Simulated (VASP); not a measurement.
# BeC2 (I4/mmm) in VASP: further runs

The runs below take BeC2 through single point, relaxation of cell and atoms, with PBE.

Program: VASP 6.6.1. These are calculated values, not measurements. Logs are shortened: lines on timing, memory, paths and dates and some standing lists are left out, and cuts for length are marked.

## 1. The cell of the first run

The structure is tetragonal, space group I4/mmm (No. 139). Conventional cell: a = 3.318 Å, b = 3.318 Å, c = 4.654 Å, α = 90.00°, β = 90.00°, γ = 90.00°. Be (site symmetry 4/mmm) has 2 C at 1.70 Å within 2.3 Å. C (site symmetry 4mm) has 1 C at 1.25 Å and 1 Be at 1.70 Å within 1.8 Å.

## 2. Single point, PBE

Input file INCAR:

```
  PREC = Accurate
  ENCUT = 520
  EDIFF = 1E-7
  ISMEAR = 0
  SIGMA = 0.01
  LREAL = F
  LASPH = T
  NELM = 100
  ALGO = Normal
  ISIF = 2
  LWAVE = F
  LCHARG = F
  GGA = PE
  NBANDS = 12
```

Input file KPOINTS:

```
Automatic mesh
0
Gamma
  8 8 8
```

Input file POSCAR:

```
BeC2
1.0
   -1.6588558808      1.6588558808      2.3268201491
    1.6588558808     -1.6588558808      2.3268201491
    1.6588558808      1.6588558808     -2.3268201491
Be C
1 2
Direct
    0.0000000000      0.0000000000      0.0000000000
    0.6341882311      0.6341882311      0.0000000000
    0.3658117689      0.3658117689      0.0000000000
```

Potentials or basis: VASP PAW PBE potentials, release 64 (Be, C).

Run with:

```
$ cat potpaw_PBE.64/Be/POTCAR potpaw_PBE.64/C/POTCAR > POTCAR
$ mpirun -np 1 vasp_std > vasp.out
```

OUTCAR:

```text
PREC = Accurate
   ENCUT = 520
   EDIFF = 1E-7
   ISMEAR = 0
   LREAL = F
   LASPH = T
   NELM = 100
   ISIF = 2
   GGA = PE

 ion  position               nearest neighbor table
   1  0.000  0.000  0.000-   2 1.70   3 1.70
   2  0.634  0.634  0.000-   3 1.25   1 1.70
   3  0.366  0.366  0.000-   2 1.25   1 1.70

  LATTYP: Found a body centered tetragonal cell.
 ALAT       =     3.3177117616
 C/A-ratio  =     1.4026656420

  Lattice vectors:

 A1 = (  -1.6588558808,   1.6588558808,   2.3268201491)
 A2 = (   1.6588558808,  -1.6588558808,   2.3268201491)
 A3 = (   1.6588558808,   1.6588558808,  -2.3268201491)

Analysis of symmetry for initial positions (statically):
=====================================================================
 Subroutine PRICEL returns:
 Original cell was already a primitive cell.

 Routine SETGRP: Setting up the symmetry group for a
 body centered tetragonal supercell.

 Subroutine GETGRP returns: Found 16 space group operations
 (whereof 16 operations were pure point group operations)
 out of a pool of 16 trial point group operations.

The static configuration has the point symmetry D_4h.

Analysis of symmetry for dynamics (positions and initial velocities):
=====================================================================
 Subroutine PRICEL returns:
 Original cell was already a primitive cell.

 Routine SETGRP: Setting up the symmetry group for a
 body centered tetragonal supercell.

 Subroutine GETGRP returns: Found 16 space group operations
 (whereof 16 operations were pure point group operations)
 out of a pool of 16 trial point group operations.

The dynamic configuration has the point symmetry D_4h.

 Subroutine INISYM returns: Found 16 space group operations
 (whereof 16 operations are pure point group operations),
 and found     1 'primitive' translations

----------------------------------------------------------------------------------------

                                     Primitive cell

  volume of cell :      25.6118

  direct lattice vectors                    reciprocal lattice vectors
    -1.658855881  1.658855881  2.326820149     0.000000000  0.301412561  0.214885538
     1.658855881 -1.658855881  2.326820149     0.301412561  0.000000000  0.214885538
     1.658855881  1.658855881 -2.326820149     0.301412561  0.301412561  0.000000000

  length of vectors
     3.304193952  3.304193952  3.304193952     0.370169322  0.370169322  0.426261732

  position of ions in fractional coordinates (direct lattice)
     0.000000000  0.000000000  0.000000000
     0.634188231  0.634188231  0.000000000
     0.365811769  0.365811769  0.000000000

  ion indices of the primitive-cell ions
   primitive index   ion index
                 1           1
                 2           2
                 3           3

----------------------------------------------------------------------------------------

 KPOINTS: Automatic mesh

Automatic generation of k-mesh.
 Grid dimensions read from file:
 generate k-points for:    8    8    8

 Generating k-lattice:

  Cartesian coordinates                     Fractional coordinates (reciprocal lattice)
     0.000000000  0.037676570  0.026860692     0.125000000 -0.000000000  0.000000000
     0.037676570  0.000000000  0.026860692    -0.000000000  0.125000000  0.000000000
     0.037676570  0.037676570  0.000000000     0.000000000  0.000000000  0.125000000

  Length of vectors
     0.046271165  0.046271165  0.053282717

  Shift w.r.t. Gamma in fractional coordinates (k-lattice)
     0.000000000  0.000000000  0.000000000

 Subroutine IBZKPT returns following result:
 ===========================================

 Found     59 irreducible k-points:

 Following reciprocal coordinates:
            Coordinates               Weight
  0.000000  0.000000  0.000000      1.000000
  0.125000 -0.000000  0.000000      8.000000
  0.250000 -0.000000  0.000000      8.000000
  0.375000 -0.000000  0.000000      8.000000
  0.500000 -0.000000  0.000000      4.000000
  0.125000  0.125000  0.000000      8.000000
[... 16 lines left out ...]
  0.250000  0.125000  0.125000     16.000000
  0.375000  0.125000  0.125000      8.000000
 [... further k-points ...]
   k-points           NKPTS =     59   k-points in BZ     NKDIM =     59   number of bands    NBANDS=     12
   number of dos      NEDOS =    301   number of ions     NIONS =      3
   total plane-waves  NPLWV =  21952
   dimension x,y,z NGX =    28 NGY =   28 NGZ =   28
   dimension x,y,z NGXF=    56 NGYF=   56 NGZF=   56
   ions per type =               1   2
   NGX,Y,Z   is equivalent  to a cutoff of  14.09, 14.09, 14.09 a.u.
   NGXF,Y,Z  is equivalent  to a cutoff of  28.18, 28.18, 28.18 a.u.
 SYSTEM =  unknown system
   PREC   = accura    normal or accurate (medium, high low for compatibility)
   ISTART =      0    job   : 0-new  1-cont  2-samecut
   ICHARG =      2    charge: 1-file 2-atom 10-const
   ISPIN  =      1    spin polarized calculation?
   LNONCOLLINEAR =      F non collinear calculations
   LSORBIT =      F    spin-orbit coupling
   LASPH  =      T    aspherical Exc in radial PAW
   ENCUT  =  520.0 eV  38.22 Ry    6.18 a.u.   6.14  6.14  6.14*2*pi/ulx,y,z
   NELM   =    100;   NELMIN=  2; NELMDL= -5     # of ELM steps
   EDIFF  = 0.1E-06   stopping-criterion for ELM
   LREAL  =      F    real-space projection
   EDIFFG = 0.1E-05   stopping-criterion for IOM
   NSW    =      0    number of steps for IOM
   IBRION =     -1    ionic relax: 0-MD 1-quasi-New 2-CG
   NFREE  =      0    steps in history (QN), initial steepest desc. (CG)
   ISIF   =      2    stress and relaxation
   ISYM   =      2    0-nonsym 1-usesym 2-fastsym
   POTIM  = 0.5000    time-step for ionic-motion
   TEBEG  =    0.0;   TEEND  =   0.0 temperature during run
   PSTRESS=    0.0 pullay stress
   NELECT =      10.0000    total number of electrons
   NUPDOWN=      -1.0000    fix difference up-down
   EMIN   =  10.00;   EMAX   =-10.00  energy-range for DOS
   EFERMI =   0.00;   METHOD = LEGACY
   ISMEAR =     0;   SIGMA  =   0.01  broadening in eV -4-tet -1-fermi 0-gaus
   EFERMI_NEDOS =   21; number of points for ismear=-14 and -15
   IALGO  =     38    algorithm
   IMIX   =      4    mixing-type and parameters
     AMIX     =   0.40;   BMIX     =  1.00
     AMIX_MAG =   1.60;   BMIX_MAG =  1.00
  volume/ion in A,a.u.               =       8.54        57.61
  Fermi-wavevector in a.u.,A,eV,Ry     =   1.196542  2.261137 19.479651  1.431714
  Thomas-Fermi vector in A             =   2.332480
   LORBIT       =      0    0 simple, 1 ext, 2 COOP (PROOUT), +10 PAW based schemes
   GGA     = PE    functional components
   LHFCALC =     F    Hartree Fock is set to
   AEXX    =    0.0000 exact exchange contribution
   IVDW    =     0    specifies the selected vdW correction
   LEPSILON=     F    determine dielectric tensor
   LRPA    =     F    only Hartree local field effects (RPA)
 non-spin polarized calculation
 Gauss-broadening in eV      SIGMA  =   0.01
  energy-cutoff  :      520.00
  volume of cell :       25.61
 maximum number of plane-waves:       709
 NGX is ok and might be reduce to    28
   NGX = 13   NGY = 13   NGZ = 13

 number of electron      10.0000000 magnetization

 Free energy of the ion-electron system (eV)
  ---------------------------------------------------
  ext. energy  EPLUGINS =         0.00000000
  ---------------------------------------------------
  free energy    TOTEN  =       -19.47713652 eV

  energy without entropy =      -19.47713652  energy(sigma->0) =      -19.47713652

 E-fermi :   4.3553     XC(G=0): -10.7428

 val. band max:        4.2927174409   @ k =   0.5000   0.5000   0.2500
 cond. band min:       5.0725096304   @ k =   0.5000   0.5000   0.0000
 fundamental gap:      0.7797921896
 Fermi energy:         4.3552828596

 k-point     1 :       0.0000    0.0000    0.0000
  band No.  band energies     occupation
      1     -11.2282      2.00000
      2      -0.6798      2.00000
      3       1.2470      2.00000
      4       3.8931      2.00000
      5       3.8931      2.00000
      6       7.6544      0.00000
      7       7.6544      0.00000
      8      12.9305      0.00000
      9      12.9305      0.00000
     10      14.8799      0.00000
     11      15.4844      0.00000
     12      17.6013      0.00000

 k-point     2 :       0.1250   -0.0000    0.0000
  band No.  band energies     occupation
      1     -11.0587      2.00000
      2      -1.0529      2.00000
      3       1.0344      2.00000
      4       3.5918      2.00000
      5       3.6685      2.00000
      6       7.9690      0.00000
      7       7.9793      0.00000
      8      12.3406      0.00000
      9      12.7394      0.00000
     10      14.1426      0.00000
     11      17.0454      0.00000
     12      17.3718      0.00000

 k-point     3 :       0.2500   -0.0000    0.0000
  band No.  band energies     occupation
      1     -10.5959      2.00000
      2      -2.0627      2.00000
      3       0.5875      2.00000
      4       3.0598      2.00000
      5       3.3748      2.00000
      6       8.1596      0.00000
      7       8.2134      0.00000
      8      12.0561      0.00000
      9      13.1080      0.00000
     10      13.8179      0.00000
     11      17.7369      0.00000
     12      19.5785      0.00000
[... 286 lines left out ...]
 k-point    23 :       0.2500    0.1250    0.1250
  band No.  band energies     occupation
      1      -9.7308      2.00000
      2      -2.8419      2.00000
      3       0.1763      2.00000
      4       1.0331      2.00000
      5       1.9025      2.00000
      6       8.5194      0.00000
      7       9.1516      0.00000
      8      13.2507      0.00000
      9      13.7452      0.00000
     10      14.6905      0.00000
     11      20.7986      0.00000
     12      21.9551      0.00000

 k-point    24 :       0.3750    0.1250    0.1250
  band No.  band energies     occupation
      1      -9.4905      2.00000
      2      -3.1349      2.00000
      3      -0.0630      2.00000
      4       1.1052      2.00000
      5       1.4049      2.00000
      6       8.8460      0.00000
      7       9.2451      0.00000
      8      13.6183      0.00000
      9      13.7131      0.00000
     10      14.8026      0.00000
     11      21.2820      0.00000
     12      22.9209      0.00000

 [... further k-points ...]

------------------------ aborting loop because EDIFF is reached ----------------------------------------

  FORCE on cell =-STRESS in cart. coord.  units (eV):
  Direction    XX          YY          ZZ          XY          YZ          ZX
  --------------------------------------------------------------------------------------
  -------------------------------------------------------------------------------------
  Total        2.2502049      2.2502049      2.3166787      0.0000000     -0.0000000      0.0000000
  in kB      140.7643008    140.7643008    144.9226501      0.0000000     -0.0000000      0.0000000
  external PRESSURE =     142.1504172 kB  Pullay stress =       0.0000000 kB

 VOLUME and BASIS-vectors are now :
 -----------------------------------------------------------------------------
  energy-cutoff  :      520.00
  volume of cell :       25.61
      direct lattice vectors                 reciprocal lattice vectors
    -1.658855881  1.658855881  2.326820149     0.000000000  0.301412561  0.214885538
     1.658855881 -1.658855881  2.326820149     0.301412561  0.000000000  0.214885538
     1.658855881  1.658855881 -2.326820149     0.301412561  0.301412561  0.000000000

 POSITION                                       TOTAL-FORCE (eV/Angst)
 -----------------------------------------------------------------------------------
      0.00000      0.00000      0.00000         0.000000      0.000000     -0.000000
      0.00000      0.00000      2.95128         0.000000      0.000000      0.118380
      0.00000      0.00000      1.70236        -0.000000     -0.000000     -0.118380
 -----------------------------------------------------------------------------------
    total drift:                               -0.000000      0.000000      0.000000

  FREE ENERGIE OF THE ION-ELECTRON SYSTEM (eV)
  ---------------------------------------------------
  free  energy   TOTEN  =       -19.4771365196 eV

  energy  without entropy=      -19.4771365196  energy(sigma->0) =      -19.47713652
```

It took 8.9 s on 1 thread of Intel Xeon 6975P-C (Granite Rapids), shared host; peak memory 0.15 GiB.

Results:

- Free energy: -19.4771 eV
- Pressure: 14.2 GPa
- Largest force: 0.118 eV/Å
- Band gap on the k mesh: 0.78 eV (least direct gap 2.53 eV)

Forces on the atoms (eV/Å):
```
Be   0.000  0.000  0.000
C    0.000  0.000  0.118
C    0.000  0.000 -0.118
```

Levels at points of the mesh, in eV from the valence-band top:
| k point | band 2 | band 3 | band 4 | band 5 | band 6 | band 7 | band 8 | band 9 |
| --- | --- | --- | --- | --- | --- | --- | --- | --- |
| (0.00, 0.00, 0.00) | -4.97 | -3.05 | -0.40 | -0.40 | 3.36 | 3.36 | 8.64 | 8.64 |
| (0.50, 0.00, 0.00) | -8.04 | -4.19 | -1.75 | -1.09 | 3.28 | 3.50 | 9.02 | 9.37 |
| (0.50, 0.50, 0.00) | -6.66 | -5.77 | -3.90 | -1.75 | 0.78 | 8.20 | 9.29 | 10.10 |
| (0.50, 0.50, 0.50) | -8.86 | -4.04 | -4.04 | -2.03 | 6.49 | 6.90 | 8.75 | 8.75 |

Caveat: the cell stands under pressure.

## 3. Relaxation of cell and atoms, PBE, target pressure 14 GPa, at which the enthalpy is minimised

This run uses another cell than the first one, of 11.71 Å³/atom.

Input file INCAR:

```
SYSTEM = BeC2
PREC = Accurate
ENCUT = 600
EDIFF = 1E-7
ISMEAR = 0
SIGMA = 0.01
LREAL = .False.
LASPH = .True.
NELM = 100
ALGO = Fast
ISIF = 3
LWAVE = .False.
LCHARG = .False.
GGA = PE
IBRION = 2
NSW = 80
EDIFFG = -0.001
PSTRESS = 140.0
```

Input file KPOINTS:

```
regular mesh
0
Gamma
  8 8 8
  0 0 0
```

Input file POSCAR:

```
BeC2
1.0
   -1.9491573488      1.9491573488      2.3109539040
    1.9491573488     -1.9491573488      2.3109539040
    1.9491573488      1.9491573488     -2.3109539040
Be C
1 2
Direct
    0.0000000000      0.0000000000      0.0000000000
    0.6347033764      0.6347033764      0.0000000000
    0.3652966236      0.3652966236      0.0000000000
```

Potentials or basis: VASP PAW PBE potentials, release 64 (Be, C).

Run with:

```
$ cat potpaw_PBE.64/Be/POTCAR potpaw_PBE.64/C/POTCAR > POTCAR
$ mpirun -np 1 vasp_std > vasp.out
```

It took 2.2 min on 1 thread of Intel Xeon 6975P-C (Granite Rapids), shared host; peak memory 0.18 GiB.

The run converged. Its results:

| Quantity | Value |
| --- | --- |
| Free energy | -19.4905 eV |
| Relaxed volume | 8.53 Å³/atom |
| Relaxed cell | a = 3.303 Å, b = 3.303 Å, c = 3.303 Å, α = 119.70°, β = 119.70°, γ = 90.52° |
| Space group after relaxing (to 0.1 Å) | I4/mmm (No. 139) |
| Energy change on relaxing (the run minimises the enthalpy) | +89.8 meV/atom |
| Ionic steps | 22 |
| Pressure after relaxing | 14.0 GPa |
| Band gap on the k mesh | 0.77 eV (least direct gap 2.51 eV) |

The path:
```
step  energy change (eV)  largest force (eV/Å)  pressure (GPa)  volume (Å³)
   1              0.0000                0.1059           -0.04        35.12
   2              0.3204                3.3591           24.59        30.16
   3              0.1350                2.1782           14.81        31.77
   4              0.1640                0.6079           14.31        30.45
   5              0.2021                1.6736           14.35        29.91
   6              0.1819                1.5139           13.67        29.23
   7              0.1893                1.1096           12.82        27.19
   8              0.5749                0.5425           18.50        23.19
   9              0.2945                0.8235           14.09        25.38
  10              0.2918                1.3213           18.19        25.48
  11              0.2870                0.0251           15.63        25.42
  12              0.2780                0.0076           14.72        25.51
  13              0.2712                0.0067           13.99        25.58
  14              0.2718                0.0042           14.06        25.58
  15              0.2715                0.0053           14.03        25.58
  16              0.2712                0.0026           14.01        25.58
  17              0.2705                0.0190           13.96        25.59
  18              0.2705                0.0184           13.97        25.59
  19              0.2702                0.0140           13.97        25.59
  20              0.2698                0.0065           13.99        25.60
  21              0.2690                0.0092           14.03        25.61
  22              0.2695                0.0007           14.00        25.60
```

Final structure:
```yaml
crystal:
  lattice:
    - [-1.65913, 1.65913, 2.32532]
    - [1.65913, -1.65913, 2.32532]
    - [1.65913, 1.65913, -2.32532]
  atoms:
    - { symbol: Be, position: [0.00000, 0.00000, 0.00000] }
    - { symbol: C, position: [0.63438, 0.63438, 0.00000] }
    - { symbol: C, position: [0.36562, 0.36562, 0.00000] }
```

Levels at points of the mesh, in eV from the valence-band top:
| k point | band 3 | band 4 | band 5 | band 6 | band 7 | band 8 |
| --- | --- | --- | --- | --- | --- | --- |
| (0.00, 0.00, 0.00) | -3.06 | -0.39 | -0.39 | 3.35 | 3.35 | 8.63 |
| (0.50, 0.00, 0.00) | -4.19 | -1.75 | -1.08 | 3.27 | 3.49 | 9.03 |
| (0.50, 0.50, 0.00) | -5.78 | -3.90 | -1.74 | 0.77 | 8.19 | 9.28 |
| (0.50, 0.50, 0.50) | -4.04 | -4.04 | -2.04 | 6.51 | 6.90 | 8.74 |

Caveat: the cell is relaxed towards a set pressure, so the run minimises the enthalpy, not the energy; the volume moved by over 15 % at a fixed basis, so the end points are rough. A k mesh can miss the band edges.

## 4. Single point, PBE

This run uses another cell than the first one, of 11.71 Å³/atom.

Input file INCAR:

```
PREC = Accurate ; ENCUT = 520
EDIFF = 1E-6 ; ISMEAR = 0
SIGMA = 0.01 ; LREAL = F
LASPH = T ; NELM = 100
ALGO = Fast ; ISIF = 2
LWAVE = F ; LCHARG = F
GGA = PE ; NBANDS = 12
```

Input file KPOINTS:

```
regular mesh
0
Gamma
  8 8 8
```

POSCAR is that of step 3.

Run with:

```
$ cat potpaw_PBE.64/Be/POTCAR potpaw_PBE.64/C/POTCAR > POTCAR
$ mpirun -np 1 vasp_std > vasp.out
```

Wall time 11 s (1 thread of Intel Xeon 6975P-C (Granite Rapids), shared host); peak memory 0.15 GiB.

Results (log left out):

```yaml
Free_energy: -19.7576 eV
Pressure: 0.1 GPa
Largest_force: 0.114 eV/Å
Band_gap_on_the_k_mesh: 2.89 eV (least direct gap 3.34 eV)
```

Forces in eV/Å, atoms in the order of the input:
```
Be   0.000  0.000  0.000
C    0.000  0.000  0.114
C    0.000  0.000 -0.114
```

Stress tensor (GPa, compression positive):
```
-0.01  0.00  0.00
 0.00 -0.01  0.00
 0.00  0.00  0.28
```

Levels at points of the mesh, in eV from the valence-band top:
```
           k point  band 2  band 3  band 4  band 5  band 6  band 7  band 8  band 9
(0.00, 0.00, 0.00)   -4.09   -3.93    0.00    0.00    4.62    4.62    7.60    7.60
(0.50, 0.00, 0.00)   -6.15   -3.03   -1.07   -0.91    2.89    3.57    9.24   10.20
(0.50, 0.50, 0.00)   -5.11   -4.18   -3.30   -0.16    3.18    6.70    8.60    9.22
(0.50, 0.50, 0.50)   -6.49   -2.75   -2.75   -2.52    7.15    7.27    8.12    8.12
```

(Part 1 of 2 ends here.)
